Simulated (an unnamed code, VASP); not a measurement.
One calculation of B, two programs

Contents of INCAR:

```
  PREC = Accurate
  ENCUT = 520
  EDIFF = 1E-7
  ISMEAR = 0
  SIGMA = 0.1
  LREAL = F
  LASPH = T
  NELM = 100
  ALGO = Normal
  ISIF = 2
  LWAVE = F
  LCHARG = F
  GGA = PE
  NBANDS = 22
```

KPOINTS

```
regular mesh
0
Gamma
  10 6 4
```

POSCAR

```
B
1.0
    1.1672043924     -2.0216573104      0.0000000000
   -3.5016131772     -2.0216573104      0.0000000000
    0.0000000000      0.0000000000     -5.4662908652
B
8
Direct
    0.0000000000      0.0000000000      0.0000000000
    0.5000000000      0.5000000000      0.0000000000
    0.0000000000      0.0000000000      0.5000000000
    0.5000000000      0.5000000000      0.5000000000
    0.5000000000      0.8333333333      0.2500000000
    1.0000000000      0.3333333333      0.2500000000
    0.0000000000      0.6666666667      0.7500000000
    0.5000000000      0.1666666667      0.7500000000
```

Input for the unnamed code:

```yaml
crystal:
  lattice:
    - [1.1672043924, -2.0216573104, 0.0]
    - [-3.5016131772, -2.0216573104, 0.0]
    - [0.0, 0.0, -5.4662908652]
  atoms:
    - { symbol: B, position: [0.0, 0.0, 0.0] }
    - { symbol: B, position: [0.5, 0.5, 0.0] }
    - { symbol: B, position: [0.0, 0.0, 0.5] }
    - { symbol: B, position: [0.5, 0.5, 0.5] }
    - { symbol: B, position: [0.5, 0.8333333333, 0.25] }
    - { symbol: B, position: [1.0, 0.3333333333, 0.25] }
    - { symbol: B, position: [0.0, 0.6666666667, 0.75] }
    - { symbol: B, position: [0.5, 0.1666666667, 0.75] }
basis:
  ecutwfc: 420
kpoints:
  mp_grid: { grid: [10, 6, 4] }
hamiltonian:
  xc: pbe
scf:
  occupations: { method: gaussian, width: 0.1 }
output:
  forces: true
  stress: true
  eigenvalues: true
```

Alike in both runs: task single point; functional PBE; k mesh 10 × 6 × 4; occupations gaussian, width 0.1 eV; no spin polarisation.

|  | VASP | unnamed code |
| --- | --- | --- |
| version | VASP 6.6.1 | unnamed code |
| potentials or method | VASP PAW PBE potentials, release 64 (B) | scalar-relativistic, plane waves, PAW |
| plane-wave cutoff (eV) | 520 | 420 |
| valence electrons in the cell | 24 | 24 |

```csv
,VASP,unnamed code,unnamed code less VASP
gap on the k mesh at the Fermi level (eV),none,none,-
pressure (GPa),0.0,0.0,+0.07
"traceless stress, the component that is largest in VASP (GPa)",-3.07,-3.07,-0.002
rms of the force components (eV/Å),0.006,0.007,+0.0001
```

Atom by atom the forces differ by 0.000 eV/Å (rms over components). A gap of «none» marks a metal or a gap that the smearing closes.
